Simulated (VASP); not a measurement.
# Hf4B3 (Im-3m) in VASP: single point with PBE

Aim: the single point of Hf4B3 with PBE.

Everything below comes from runs of VASP 6.6.1. Logs are shortened: lines on timing, memory, paths and dates and some standing lists are left out, and cuts for length are marked.

**1. The cell of the first run**

It takes space group Im-3m (No. 229, cubic). Conventional cell: a = 5.933 Å, b = 5.933 Å, c = 5.933 Å, α = 90.00°, β = 90.00°, γ = 90.00°. Within 3.4 Å of Hf (site symmetry -3m) lie 6 B at 2.57 Å and 6 Hf at 2.97 Å. B (site symmetry 4/mmm) has 8 Hf at 2.57 Å and 4 B at 2.97 Å within 3.4 Å.

The cell was generated, and may not be a known phase.

**2. Single point, PBE**

INCAR reads:

```
SYSTEM = Hf4B3
PREC = Accurate
ENCUT = 500
EDIFF = 1E-6
ISMEAR = 0
SIGMA = 0.2
LREAL = .False.
LASPH = .True.
NELM = 120
ALGO = Normal
ISIF = 2
LWAVE = .False.
LCHARG = .True.
GGA = PE
LELF = .True.
LVHAR = .True.
NBANDS = 34
GGA_COMPAT = .False.
```

KPOINTS reads:

```
Automatic mesh
0
Gamma
  4 4 4
  0 0 0
```

POSCAR reads:

```
Hf4B3
1.0
   -2.9663012224      2.9663012224      2.9663012224
    2.9663012224     -2.9663012224      2.9663012224
    2.9663012224      2.9663012224     -2.9663012224
Hf B
4 3
Direct
    0.5000000000      0.5000000000      0.5000000000
    0.0000000000      0.0000000000      0.5000000000
    0.0000000000      0.5000000000      0.0000000000
    0.5000000000      0.0000000000      0.0000000000
    0.0000000000      0.5000000000      0.5000000000
    0.5000000000      0.0000000000      0.5000000000
    0.5000000000      0.5000000000      0.0000000000
```

Potentials or basis: VASP PAW PBE potentials, release 64 (Hf_pv, B).

Command:

```console
> cat potpaw_PBE.64/Hf_pv/POTCAR potpaw_PBE.64/B/POTCAR > POTCAR
> mpirun -np 1 vasp_std > vasp.out
```

OUTCAR:

```text
SYSTEM = Hf4B3
   PREC = Accurate
   ENCUT = 500
   EDIFF = 1E-6
   ISMEAR = 0
   LREAL = .False.
   LASPH = .True.
   NELM = 120
   ISIF = 2
   GGA = PE

 ion  position               nearest neighbor table
   1  0.500  0.500  0.500-   5 2.57   6 2.57   7 2.57   7 2.57   6 2.57   5 2.57   2 2.97   3 2.97
                             4 2.97   4 2.97   3 2.97   2 2.97
   2  0.000  0.000  0.500-   5 2.57   6 2.57   7 2.57   5 2.57   6 2.57   7 2.57   1 2.97   3 2.97
                             3 2.97   4 2.97   1 2.97   4 2.97
   3  0.000  0.500  0.000-   5 2.57   6 2.57   7 2.57   5 2.57   7 2.57   6 2.57   1 2.97   2 2.97
                             2 2.97   1 2.97   4 2.97   4 2.97
   4  0.500  0.000  0.000-   5 2.57   6 2.57   7 2.57   6 2.57   7 2.57   5 2.57   1 2.97   2 2.97
                             1 2.97   2 2.97   3 2.97   3 2.97
   5  0.000  0.500  0.500-   1 2.57   2 2.57   3 2.57   4 2.57   3 2.57   2 2.57   1 2.57   4 2.57

   6  0.500  0.000  0.500-   1 2.57   2 2.57   3 2.57   4 2.57   4 2.57   1 2.57   2 2.57   3 2.57

   7  0.500  0.500  0.000-   1 2.57   2 2.57   3 2.57   4 2.57   1 2.57   4 2.57   3 2.57   2 2.57

  LATTYP: Found a body centered cubic cell.
 ALAT       =     5.9326024448

  Lattice vectors:

 A1 = (  -2.9663012224,   2.9663012224,   2.9663012224)
 A2 = (   2.9663012224,  -2.9663012224,   2.9663012224)
 A3 = (   2.9663012224,   2.9663012224,  -2.9663012224)

Analysis of symmetry for initial positions (statically):
=====================================================================
 Subroutine PRICEL returns:
 Original cell was already a primitive cell.

 Routine SETGRP: Setting up the symmetry group for a
 body centered cubic supercell.

 Subroutine GETGRP returns: Found 48 space group operations
 (whereof 48 operations were pure point group operations)
 out of a pool of 48 trial point group operations.

The static configuration has the point symmetry O_h .

Analysis of symmetry for dynamics (positions and initial velocities):
=====================================================================
 Subroutine PRICEL returns:
 Original cell was already a primitive cell.

 Routine SETGRP: Setting up the symmetry group for a
 body centered cubic supercell.

 Subroutine GETGRP returns: Found 48 space group operations
 (whereof 48 operations were pure point group operations)
 out of a pool of 48 trial point group operations.

The dynamic configuration has the point symmetry O_h .

 Subroutine INISYM returns: Found 48 space group operations
 (whereof 48 operations are pure point group operations),
 and found     1 'primitive' translations

----------------------------------------------------------------------------------------

                                     Primitive cell

  volume of cell :     104.4013

  direct lattice vectors                    reciprocal lattice vectors
    -2.966301222  2.966301222  2.966301222     0.000000000  0.168560090  0.168560090
     2.966301222 -2.966301222  2.966301222     0.168560090  0.000000000  0.168560090
     2.966301222  2.966301222 -2.966301222     0.168560090  0.168560090  0.000000000

  length of vectors
     5.137784428  5.137784428  5.137784428     0.238379965  0.238379965  0.238379965

  position of ions in fractional coordinates (direct lattice)
     0.500000000  0.500000000  0.500000000
     0.000000000  0.000000000  0.500000000
     0.000000000  0.500000000  0.000000000
     0.500000000  0.000000000  0.000000000
     0.000000000  0.500000000  0.500000000
     0.500000000  0.000000000  0.500000000
     0.500000000  0.500000000  0.000000000

  ion indices of the primitive-cell ions
   primitive index   ion index
                 1           1
                 2           2
                 3           3
                 4           4
                 5           5
                 6           6
                 7           7

----------------------------------------------------------------------------------------

 KPOINTS: Automatic mesh

Automatic generation of k-mesh.
 Grid dimensions read from file:
 generate k-points for:    4    4    4

 Generating k-lattice:

  Cartesian coordinates                     Fractional coordinates (reciprocal lattice)
     0.000000000  0.042140022  0.042140022     0.250000000  0.000000000  0.000000000
     0.042140022  0.000000000  0.042140022     0.000000000  0.250000000  0.000000000
     0.042140022  0.042140022  0.000000000     0.000000000  0.000000000  0.250000000

  Length of vectors
     0.059594991  0.059594991  0.059594991

  Shift w.r.t. Gamma in fractional coordinates (k-lattice)
     0.000000000  0.000000000  0.000000000

 Subroutine IBZKPT returns following result:
 ===========================================

 Found      8 irreducible k-points:

 Following reciprocal coordinates:
            Coordinates               Weight
  0.000000  0.000000  0.000000      1.000000
  0.250000  0.000000  0.000000     12.000000
  0.500000  0.000000  0.000000      6.000000
  0.250000  0.250000  0.000000     24.000000
  0.250000  0.250000  0.250000      2.000000
 -0.250000  0.250000  0.250000      6.000000
  0.500000  0.500000  0.250000     12.000000
  0.500000  0.500000  0.500000      1.000000
   k-points           NKPTS =      8   k-points in BZ     NKDIM =      8   number of bands    NBANDS=     34
   number of dos      NEDOS =    301   number of ions     NIONS =      7
   total plane-waves  NPLWV =  64000
   dimension x,y,z NGX =    40 NGY =   40 NGZ =   40
   dimension x,y,z NGXF=    80 NGYF=   80 NGZF=   80
   ions per type =               4   3
   NGX,Y,Z   is equivalent  to a cutoff of  12.94, 12.94, 12.94 a.u.
   NGXF,Y,Z  is equivalent  to a cutoff of  25.89, 25.89, 25.89 a.u.
 SYSTEM =  Hf4B3
   PREC   = accura    normal or accurate (medium, high low for compatibility)
   ISTART =      0    job   : 0-new  1-cont  2-samecut
   ICHARG =      2    charge: 1-file 2-atom 10-const
   ISPIN  =      1    spin polarized calculation?
   LNONCOLLINEAR =      F non collinear calculations
   LSORBIT =      F    spin-orbit coupling
   LASPH  =      T    aspherical Exc in radial PAW
   ENCUT  =  500.0 eV  36.75 Ry    6.06 a.u.   9.37  9.37  9.37*2*pi/ulx,y,z
   NELM   =    120;   NELMIN=  2; NELMDL= -5     # of ELM steps
   EDIFF  = 0.1E-05   stopping-criterion for ELM
   LREAL  =      F    real-space projection
   EDIFFG = 0.1E-04   stopping-criterion for IOM
   NSW    =      0    number of steps for IOM
   IBRION =     -1    ionic relax: 0-MD 1-quasi-New 2-CG
   NFREE  =      0    steps in history (QN), initial steepest desc. (CG)
   ISIF   =      2    stress and relaxation
   ISYM   =      2    0-nonsym 1-usesym 2-fastsym
   POTIM  = 0.5000    time-step for ionic-motion
   TEBEG  =    0.0;   TEEND  =   0.0 temperature during run
   PSTRESS=    0.0 pullay stress
   NELECT =      49.0000    total number of electrons
   NUPDOWN=      -1.0000    fix difference up-down
   EMIN   =  10.00;   EMAX   =-10.00  energy-range for DOS
   EFERMI =   0.00;   METHOD = LEGACY
   ISMEAR =     0;   SIGMA  =   0.20  broadening in eV -4-tet -1-fermi 0-gaus
   EFERMI_NEDOS =   21; number of points for ismear=-14 and -15
   IALGO  =     38    algorithm
   IMIX   =      4    mixing-type and parameters
     AMIX     =   0.40;   BMIX     =  1.00
     AMIX_MAG =   1.60;   BMIX_MAG =  1.00
  volume/ion in A,a.u.               =      14.91       100.65
  Fermi-wavevector in a.u.,A,eV,Ry     =   1.272248  2.404199 22.022577  1.618614
  Thomas-Fermi vector in A             =   2.405136
   LORBIT       =      0    0 simple, 1 ext, 2 COOP (PROOUT), +10 PAW based schemes
   GGA     = PE    functional components
   LHFCALC =     F    Hartree Fock is set to
   AEXX    =    0.0000 exact exchange contribution
   IVDW    =     0    specifies the selected vdW correction
   LEPSILON=     F    determine dielectric tensor
   LRPA    =     F    only Hartree local field effects (RPA)
 non-spin polarized calculation
 Gauss-broadening in eV      SIGMA  =   0.20
  energy-cutoff  :      500.00
  volume of cell :      104.40
 maximum number of plane-waves:      2700
 NGX is ok and might be reduce to    40

 number of electron      49.0000008 magnetization

 Free energy of the ion-electron system (eV)
  ---------------------------------------------------
  ext. energy  EPLUGINS =         0.00000000
  ---------------------------------------------------
  free energy    TOTEN  =       -60.07688339 eV

  energy without entropy =      -59.96453049  energy(sigma->0) =      -60.02070694

 E-fermi :   5.6982     XC(G=0): -11.7004

 val. band max:        5.6305826718   @ k =  -0.2500   0.2500   0.2500
 cond. band min:       5.7006999592   @ k =   0.5000   0.5000   0.2500
 fundamental gap:      0.0701172874
 Fermi energy:         5.6982335282

 k-point     1 :       0.0000    0.0000    0.0000
  band No.  band energies     occupation
      1     -25.1840      2.00000
      2     -25.1840      2.00000
      3     -25.1840      2.00000
      4     -25.1803      2.00000
      5     -25.1803      2.00000
      6     -25.1803      2.00000
[... 26 lines left out ...]
     33       8.7906      0.00000
     34       8.7906      0.00000

 k-point     2 :       0.2500    0.0000    0.0000
  band No.  band energies     occupation
      1     -25.1840      2.00000
      2     -25.1838      2.00000
      3     -25.0974      2.00000
      4     -25.0826      2.00000
      5     -25.0605      2.00000
      6     -25.0521      2.00000
[... 26 lines left out ...]
     33       8.9802      0.00000
     34       9.2661      0.00000

 k-point     3 :       0.5000    0.0000    0.0000
  band No.  band energies     occupation
      1     -25.1857      2.00000
      2     -25.1853      2.00000
      3     -24.8709      2.00000
      4     -24.8636      2.00000
      5     -24.8422      2.00000
      6     -24.8299      2.00000
[... 26 lines left out ...]
     33       8.7455      0.00000
     34       8.9016      0.00000

 k-point     4 :       0.2500    0.2500    0.0000
  band No.  band energies     occupation
      1     -25.1179      2.00000
      2     -25.1152      2.00000
      3     -25.0421      2.00000
      4     -25.0275      2.00000
      5     -24.8744      2.00000
      6     -24.8004      2.00000
[... 26 lines left out ...]
     33       8.9531      0.00000
     34       9.0483      0.00000

 k-point     5 :       0.2500    0.2500    0.2500
  band No.  band energies     occupation
      1     -24.8395      2.00000
      2     -24.8295      2.00000
      3     -24.8295      2.00000
      4     -24.8295      2.00000
      5     -24.7993      2.00000
      6     -24.7993      2.00000
[... 26 lines left out ...]
     33       7.6076      0.00000
     34       8.1222      0.00000

 k-point     6 :      -0.2500    0.2500    0.2500
  band No.  band energies     occupation
      1     -25.2468      2.00000
      2     -25.2445      2.00000
      3     -25.1245      2.00000
      4     -25.1245      2.00000
      5     -24.9040      2.00000
      6     -24.7989      2.00000
[... 26 lines left out ...]
     33       9.7173      0.00000
     34      10.0023      0.00000

 k-point     7 :       0.5000    0.5000    0.2500
  band No.  band energies     occupation
      1     -25.2721      2.00000
      2     -25.1765      2.00000
      3     -25.1738      2.00000
      4     -25.1006      2.00000
      5     -24.9847      2.00000
      6     -24.9715      2.00000
[... 26 lines left out ...]
     33      10.1785      0.00000
     34      10.2420      0.00000

 k-point     8 :       0.5000    0.5000    0.5000
  band No.  band energies     occupation
      1     -25.3122      2.00000
      2     -25.3122      2.00000
      3     -25.3002      2.00000
      4     -25.0659      2.00000
      5     -25.0659      2.00000
      6     -25.0659      2.00000
[... 26 lines left out ...]
     33      11.7520      0.00000
     34      11.9257      0.00000

------------------------ aborting loop because EDIFF is reached ----------------------------------------

  FORCE on cell =-STRESS in cart. coord.  units (eV):
  Direction    XX          YY          ZZ          XY          YZ          ZX
  --------------------------------------------------------------------------------------
  -------------------------------------------------------------------------------------
  Total       -0.2613008     -0.2613008     -0.2613008      0.0000000     -0.0000000     -0.0000000
  in kB       -4.0100112     -4.0100112     -4.0100112      0.0000000     -0.0000000     -0.0000000
  external PRESSURE =      -4.0100112 kB  Pullay stress =       0.0000000 kB

 VOLUME and BASIS-vectors are now :
 -----------------------------------------------------------------------------
  energy-cutoff  :      500.00
  volume of cell :      104.40
      direct lattice vectors                 reciprocal lattice vectors
    -2.966301222  2.966301222  2.966301222     0.000000000  0.168560090  0.168560090
     2.966301222 -2.966301222  2.966301222     0.168560090  0.000000000  0.168560090
     2.966301222  2.966301222 -2.966301222     0.168560090  0.168560090  0.000000000

 POSITION                                       TOTAL-FORCE (eV/Angst)
 -----------------------------------------------------------------------------------
      1.48315      1.48315      1.48315         0.000000     -0.000000      0.000000
      1.48315      1.48315     -1.48315        -0.000000      0.000000     -0.000000
      1.48315     -1.48315      1.48315         0.000000     -0.000000     -0.000000
     -1.48315      1.48315      1.48315         0.000000      0.000000     -0.000000
      2.96630      0.00000      0.00000         0.000000     -0.000000      0.000000
      0.00000      2.96630      0.00000        -0.000000      0.000000     -0.000000
      0.00000      0.00000      2.96630         0.000000     -0.000000      0.000000
 -----------------------------------------------------------------------------------
    total drift:                                0.000000     -0.000000      0.000000

  FREE ENERGIE OF THE ION-ELECTRON SYSTEM (eV)
  ---------------------------------------------------
  free  energy   TOTEN  =       -60.0768833872 eV

  energy  without entropy=      -59.9645304923  energy(sigma->0) =      -60.02070694
```

It took 33 s on 1 thread of Intel Xeon 8481C, shared host; peak memory 0.24 GiB.

Results:

```yaml
Free_energy: -60.0769 eV
Pressure: -0.4 GPa
Band_gap_on_the_k_mesh: zero (an odd number of electrons rules out a gap without spin polarisation)
```

Levels at points of the mesh, in eV from the Fermi level:
| k point | band 20 | band 21 | band 22 | band 23 | band 24 | band 25 | band 26 | band 27 | band 28 | band 29 |
| --- | --- | --- | --- | --- | --- | --- | --- | --- | --- | --- |
| (0.00, 0.00, 0.00) | -1.88 | -1.88 | -1.34 | -1.34 | -1.34 | -0.56 | -0.56 | -0.56 | 2.68 | 2.68 |
| (0.50, 0.00, 0.00) | -2.88 | -2.06 | -1.82 | -1.15 | -0.98 | 0.40 | 0.90 | 1.38 | 1.63 | 1.71 |
| (0.50, 0.50, 0.50) | -4.17 | -4.17 | -0.79 | -0.79 | -0.79 | -0.33 | -0.33 | -0.33 | 1.53 | 1.67 |

Caveat: the k points lie up to 0.37 Å⁻¹ apart, too coarse for converged energies and pressures of a metal; spin-orbit coupling is left out, which moves the levels of the heavy elements; an odd number of electrons without spin polarisation forces a metal; a magnetic or distorted state may lie lower.

The gap in the log of VASP goes by the Fermi energy; the results here count the filled bands.